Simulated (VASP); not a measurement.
Here is a VASP 6.6.1 calculation.

Contents of INCAR:

```
PREC     = Accurate       # precision mode
ENCUT    = 520            # plane-wave cutoff, eV
EDIFF    = 1E-6           # SCF threshold, eV
ISMEAR   = -1             # smearing method
SIGMA    = 0.05           # smearing width, eV
LREAL    = Auto         
LASPH    = T              # aspherical terms in the spheres
NELM     = 120            # most SCF steps
ALGO     = Normal         # electronic algorithm
ISIF     = 2              # what is computed and relaxed
LWAVE    = F              # write WAVECAR
LCHARG   = T              # write CHGCAR
GGA      = PE             # functional
IVDW     = 12             # dispersion correction
LELF     = T              # ELF
LVHAR    = T            
NBANDS   = 89             # bands
GGA_COMPAT= F
```

The input KPOINTS:

```
regular mesh
0
Gamma
  1 1 1
```

File POSCAR:

```
H8C5O6
1.0
    8.3548600000      0.0000000000      0.0000000000
    0.0000000000      8.3548600000      0.0000000000
    0.0000000000      0.0000000000      8.3548600000
C H O
10 16 12
Direct
    0.2617518426      0.4319761193      0.5072855799
    0.6328412445      0.0609944392      0.5380102120
    0.9730504162      0.7101375726      0.6363840926
    0.3603172285      0.8648379506      0.1599069284
    0.9379331311      0.2650194019      0.2961868900
    0.6620098960      0.5022346275      0.8150705099
    0.3240389426      0.1444428752      0.8035682226
    0.8390445800      0.0968538072      0.9060714363
    0.0265354536      0.6494662987      0.0840229519
    0.6327454918      0.5898363348      0.2664197844
    0.2025048894      0.5256102436      0.4384872996
    0.1705115346      0.3670917286      0.5774722736
    0.3461338670      0.4871535849      0.5899081493
    0.3243501387      0.3578994741      0.4196000890
    0.7509880477      0.0202516858      0.5813023797
    0.6079096478      0.1738150011      0.6031459534
    0.5481001477     -0.0391269273      0.5807278638
    0.6200582655      0.0874461092      0.4078344820
    1.0813346962      0.6945897358      0.7162537733
    0.8676267466      0.7548061847      0.6980368313
    0.9539717003      0.5913205009      0.5867602808
    1.0108846827      0.7928798328      0.5369329947
    0.3883368483      0.8135743747      0.0393064635
    0.4661478469      0.9299018775      0.1991535466
    0.3223991784      0.7690733298      0.2451626957
    0.2680595486      0.9490165006      0.1393440465
    0.8663819621      0.3750870751      0.3429979676
    0.9993225500      0.1499007763      0.2478796772
    0.7420591129      0.4458841920      0.9125227712
    0.5722298159      0.5679927611      0.7284143600
    0.3771218189      0.2370715967      0.8927019723
    0.2742355946      0.0495879045      0.7160622679
    0.7308680217      0.0692171981      0.9901781717
    0.9471493239      0.1142209445      0.8186372961
    0.0772484518      0.5194102594      0.0980507154
   -0.0317420041      0.7725563325      0.0698156522
    0.6964329743      0.6974982226      0.3265285115
    0.5525047697      0.4911392890      0.2099496580
```

Potentials or basis: VASP PAW PBE potentials, release 64 (C, H, O).

Command:

```bash
$ cat potpaw_PBE.64/C/POTCAR potpaw_PBE.64/H/POTCAR potpaw_PBE.64/O/POTCAR > POTCAR
$ mpirun -np 1 vasp_gam > vasp.out
```

**Question.** Predict the largest force.

**Answer.** 3.400 eV/Å.

**Question.** Predict the dispersion energy per atom.

**Answer.** -0.039 eV.

**Question.** Estimate the band gap on the k mesh.

**Answer.** 6.48 eV.

Stress tensor (GPa, compression positive):
```
 1.41 -0.72  0.64
-0.72  2.31  1.30
 0.64  1.30  0.32
```

Caveat: the k points lie up to 0.75 Å⁻¹ apart.

Cost: the PBE+D3(BJ) single point behind this (38 atoms in its input) needed 93 s on one MPI rank of Intel Xeon 8481C. The host was shared, so the time is rough.
